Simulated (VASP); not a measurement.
# CaTlBr3: single point with r2SCAN

Crystal: CaTlBr3.

```
CELL_PARAMETERS angstrom
5.57417 0.00000 0.00000
0.00000 5.57417 0.00000
0.00000 0.00000 5.57417
ATOMIC_POSITIONS crystal
Tl 0.00000 0.00000 0.00000
Ca 0.50000 0.50000 0.50000
Br 0.50000 0.50000 0.00000
Br 0.50000 0.00000 0.50000
Br 0.00000 0.50000 0.50000
```

| Property | Result |
| --- | --- |
| Program | VASP 6.6.1 |
| Task | single point |
| Functional | r2SCAN |
| Potentials or basis | VASP PAW PBE potentials, release 64 (Tl_d, Ca_sv, Br) |
| Cutoff | 550 eV |
| k mesh | 4 × 4 × 4 |
| Occupations | gaussian, width 0.01 eV |
| Spin | no spin polarisation |
| Dipole correction | no |
| Further INCAR settings | ALGO = Normal; EDIFF = 1e-06; NBANDS = 30 |

| Quantity | Value |
| --- | --- |
| Pressure | 0.9 GPa |
| Band gap on the k mesh | 3.76 eV (least direct gap 4.19 eV) |

Levels at points of the mesh, in eV from the valence-band top:
```csv
k point,band 18,band 19,band 20,band 21,band 22,band 23,band 24,band 25,band 26,band 27
"(0.00, 0.00, 0.00)",-0.65,-0.65,-0.39,-0.39,-0.39,5.45,5.45,5.45,5.61,5.61
"(0.50, 0.00, 0.00)",-1.12,-0.78,-0.64,-0.43,-0.43,3.76,5.00,5.00,5.54,6.78
"(0.50, 0.50, 0.00)",-1.17,-1.17,-1.02,-1.02,0.00,4.43,4.73,4.73,6.71,6.71
"(0.50, 0.50, 0.50)",-1.52,-1.52,0.00,0.00,0.00,5.43,5.43,5.43,7.48,7.48
```

Wall time 3.4 min on 1 thread of Intel Xeon 8481C, on a shared host, peak memory 0.39 GiB.

Caveat: the PAW data sets were made with another functional, which shifts forces and pressure a little; spin-orbit coupling is left out, which moves the levels of the heavy elements. A k mesh can miss the band edges.
